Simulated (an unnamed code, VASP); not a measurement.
# LaO4: VASP beside the unnamed code

```xyz
5
Lattice="-2.1956 2.1956 3.1015 2.1956 -2.1956 3.1015 2.1956 2.1956 -3.1015" Properties=species:S:1:pos:R:3 pbc="T T T"
La    0.0000    0.0000    0.0000
O     0.0000    2.1956    1.5507
O     2.1956    0.0000    1.5507
O     0.0000    0.0000    2.4915
O     0.0000    0.0000    3.7114
```

Change from the starting cell: species swapped into the SrAl4 type (I4/mmm, No. 139).

Alike in both runs: functional PBE; k mesh 6 × 6 × 6; occupations gaussian, width 0.1 eV; no spin polarisation.

The unnamed code relaxed the structure, and its values are those at the end. VASP's run is a single point on that final structure, the one shown.

|  | VASP | unnamed code |
| --- | --- | --- |
| version | VASP 6.6.1 | unnamed code |
| potentials or method | VASP PAW PBE potentials, release 64 (La, O) | scalar-relativistic, plane waves, PAW |
| plane-wave cutoff (eV) | 520 | 420 |
| valence electrons in the cell | 35 | 35 |

VASP gave:

- gap on the k mesh at the Fermi level (eV): none
- pressure (GPa): 1.2
- rms of the force components (eV/Å): 0.422

Problem. Estimate the unnamed code's values.

Solution. gap on the k mesh at the Fermi level (eV): none; pressure (GPa): 0.3; rms of the force components (eV/Å): 0.004.

A gap of «none» marks a metal or a gap that the smearing closes. The functional is the same, so the differences come from potentials, cutoffs and numerics.

Neither program's run includes spin-orbit coupling. Noted on VASP's run: the standard files for N, O and F lose accuracy on very short bonds.

Run times:

- unnamed code: 72 s of wall time on 1 thread of an AMD EPYC 7R43 (Zen 3), started by `dft run input.yaml --threads 1 --pin off --max-ram 2560MiB --backend cpu --events-out ev --progress --plain --runs-dir out`.

Each run was timed once on a host shared with other jobs, which can slow it. The unnamed code's time covers its whole relaxation, of 15 steps. The unnamed code was a development build.
